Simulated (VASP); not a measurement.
Hf31SiO63 (a cell with a defect), 95 atoms in the cell. The cell holds a defect, 95 atoms: a = 10.323 Å, b = 10.425 Å, c = 10.705 Å, α = 90.00°, β = 99.66°, γ = 90.00°. 

* Program: VASP 6.6.1
* Task: single point
* Functional: PBE
* Potentials or basis: VASP PAW PBE potentials, release 64 (Hf_pv, O, Si)
* Cutoff: 520 eV
* k mesh: 1 × 1 × 1
* Occupations: fermi-dirac, width 0.01 eV
* Spin: no spin polarisation
* Dipole correction: no
* Charge: 2
* Further INCAR settings: LREAL = Auto; ALGO = Normal; EDIFF = 1e-06; NBANDS = 399; NELECT = 690.0

Potentials or basis: VASP PAW PBE potentials, release 64 (Hf_pv, O, Si).

Command:

```console
$ cat potpaw_PBE.64/Hf_pv/POTCAR potpaw_PBE.64/O/POTCAR potpaw_PBE.64/Si/POTCAR > POTCAR
$ mpirun -np 1 vasp_gam > vasp.out
```

Hardware: 1 thread of Intel Xeon 8259CL, on a shared host.

Problem. Estimate the wall time of this run.

Solution. It took 22 min on 1 thread of Intel Xeon 8259CL (shared host), peak memory 1.1 GiB. Counts: scf iterations 17, k points 1.
